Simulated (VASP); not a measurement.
A run of VASP 6.6.1 is set up as follows.

INCAR

```
SYSTEM = Fe
PREC = Accurate
ENCUT = 600
EDIFF = 1E-6
ISMEAR = -1
SIGMA = 0.27211386245988
LREAL = .False.
LASPH = .True.
NELM = 200
ALGO = Normal
ISIF = 2
LWAVE = .False.
LCHARG = .True.
LNONCOLLINEAR = .True.
MAGMOM = 0 0 2 0.894 0 1.789
LORBIT = 11
LMAXMIX = 4
GGA = PE
LVHAR = .True.
NBANDS = 28
GGA_COMPAT = .False.
```

KPOINTS

```
regular mesh
0
Gamma
  2 2 2
  0 0 0
```

Contents of POSCAR:

```
Fe
1.0
    2.8688660000      0.0000000000      0.0000000000
    0.0000000000      2.8688660000      0.0000000000
    0.0000000000      0.0000000000      2.8688660000
Fe
2
Direct
    0.0000000000      0.0000000000      0.0000000000
    0.5200000000      0.5000000000      0.5000000000
```

Potentials or basis: VASP PAW PBE potentials, release 64 (Fe).

Run with:

```bash
$ cat potpaw_PBE.64/Fe/POTCAR > POTCAR
$ mpirun -np 1 vasp_ncl > vasp.out
```

(1) Estimate the pressure.

(2) Predict the band gap on the k mesh.

(3) What does it give for the largest force?

Answers

(1) 9.1 GPa.

(2) zero (bands 16 and 17 overlap by 0.56 eV).

(3) 0.185 eV/Å.

Caveat: the k points lie up to 1.10 Å⁻¹ apart, too coarse for converged energies and pressures of a metal; so wide a smearing shifts energies and pressures.

Time and hardware: the PBE single point behind this (2 atoms in its input) took 49 s of wall time on one MPI rank of Intel Xeon 8481C. The host was shared with other jobs, which can slow a run.
